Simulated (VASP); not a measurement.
Set up this calculation in VASP 6.6.1, as the native input.

```
Task                   : relaxation of cell and atoms
Functional             : PBE
Potentials or basis    : VASP PAW PBE potentials, release 64 (Y_sv)
Cutoff                 : 500 eV
k mesh                 : 6 × 6 × 4
Occupations            : gaussian, width 0.1 eV
Spin                   : no spin polarisation
Dipole correction      : no
Further INCAR settings : ALGO = Normal; EDIFF = 1e-07; IBRION = 2; EDIFFG = -0.04; NSW = 90; ISIF = 3
```

The structure of Y lies in POSCAR:

```
Y
1.0
    3.0392424100      0.0000000000      0.0000000000
    0.0000000000      3.0392424100      0.0000000000
    0.0000000000      0.0000000000      3.8390958900
Y
1
Direct
    0.5000000000      0.5000000000      0.5000000000
```

The cell was generated, and may not be a known phase.

These files were run (other wordings do the same):

INCAR

```
  ALGO = Normal
  EDIFF = 1E-7
  EDIFFG = -0.04
  ENCUT = 500
  GGA = PE
  GGA_COMPAT = False
  IBRION = 2
  ISIF = 3
  ISMEAR = 0
  LASPH = True
  LCHARG = False
  LREAL = False
  LWAVE = False
  NELM = 120
  NELMIN = 4
  NSW = 90
  PREC = Accurate
  SIGMA = 0.1
```

KPOINTS

```
k-points
0
Gamma
  6 6 4
```

Potentials or basis: VASP PAW PBE potentials, release 64 (Y_sv).

The run is started by

```console
$ cat potpaw_PBE.64/Y_sv/POTCAR > POTCAR
$ mpirun -np 1 vasp_std > vasp.out
```

It gave:

| Quantity | Value |
| --- | --- |
| Relaxed volume | 34.42 Å³/atom |
| Relaxed cell | a = 3.324 Å, b = 3.324 Å, c = 3.115 Å, α = 90.00°, β = 90.00°, γ = 90.00° |
| Space group after relaxing (to 0.1 Å) | P4/mmm (No. 123) |
| Energy gained by relaxing | 195.8 meV/atom |
| Ionic steps | 13 |
| Pressure after relaxing | -0.1 GPa |
| Band gap on the k mesh | zero (an odd number of electrons rules out a gap without spin polarisation) |

Caveat: the k points lie up to 0.50 Å⁻¹ apart in the final cell, too coarse for converged energies and pressures of a metal; a cell axis changed by over 15 % at a fixed basis, so the end point is rough.

Run time: 3 min on 1 thread of Intel Xeon 8481C, with other jobs on the host, peak memory 0.16 GiB.
